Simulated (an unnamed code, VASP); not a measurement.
# Si in VASP and in the unnamed code

The input INCAR:

```
PREC = Accurate ; ENCUT = 500
EDIFF = 1E-6 ; ISMEAR = 0
SIGMA = 0.03 ; LREAL = False
LASPH = True ; NELM = 120
ALGO = Normal ; ISIF = 2
LWAVE = False ; LCHARG = False
GGA = CA ; NBANDS = 16
GGA_COMPAT = False
```

KPOINTS

```
regular mesh
0
Gamma
  12 12 6
```

The input POSCAR:

```
Si
1.0
    3.8019755419      0.0000000000      0.0000000000
   -1.9009877710      3.2926074038      0.0000000000
    0.0000000000      0.0000000000      6.2891200223
Si
4
Direct
    0.2938801600      0.6666666667      0.0153318620
    0.6666666667      0.3333333333      0.5630332891
    0.3333333333      0.6666666667      0.4369667109
    0.6666666667      0.3333333333      0.9369667109
```

Input for the unnamed code:

```yaml
crystal:
  lattice:
    - [3.8019755419, 0.0, 0.0]
    - [-1.900987771, 3.2926074038, 0.0]
    - [0.0, 0.0, 6.2891200223]
  atoms:
    - { symbol: Si, position: [0.29388016, 0.6666666667, 0.015331862] }
    - { symbol: Si, position: [0.6666666667, 0.3333333333, 0.5630332891] }
    - { symbol: Si, position: [0.3333333333, 0.6666666667, 0.4369667109] }
    - { symbol: Si, position: [0.6666666667, 0.3333333333, 0.9369667109] }
basis:
  ecutwfc: 420
kpoints:
  mp_grid: { grid: [12, 12, 6] }
hamiltonian:
  xc: lda
scf:
  occupations: { method: gaussian, width: 0.03 }
output:
  forces: true
  stress: true
  eigenvalues: true
  write_density: true
  write_potential: true
  elf: true
  volumetric_format: npy
```

Alike in both runs: task single point; functional LDA; k mesh 12 × 12 × 6; occupations gaussian, width 0.03 eV; no spin polarisation.

```csv
,VASP,unnamed code
version,VASP 6.6.1,unnamed code
potentials or method,"VASP PAW LDA potentials, release 64 (Si)","scalar-relativistic, plane waves, PAW"
plane-wave cutoff (eV),500,420
valence electrons in the cell,16,16
```

The unnamed code gave:

- gap on the k mesh at the Fermi level (eV): none
- pressure (GPa): 2.1
- traceless stress, the component that is largest in VASP (GPa): -5.50
- rms of the force components (eV/Å): 1.496

Q: Which values does VASP return?

A: gap on the k mesh at the Fermi level (eV): none; pressure (GPa): 2.2; traceless stress, the component that is largest in VASP (GPa): -5.52; rms of the force components (eV/Å): 1.496.

LDA's correlation is that of Perdew and Zunger in VASP and of Perdew and Wang (1992) in the unnamed code. Atom by atom the forces differ by 0.002 eV/Å (rms over components). A gap of «none» marks a metal or a gap that the smearing closes.

Run times:

- unnamed code: 30 s of wall time on 2 threads of an Arm Neoverse V1, started by `dft run input.yaml --threads 2 --pin off --max-ram 5120MiB --backend cpu --events-out ev --progress --plain --runs-dir out`.

Each run was timed once on a shared host, so it is rough. A time includes anything else that the run computed. The unnamed code was a development build. These times show the scale of the cost.
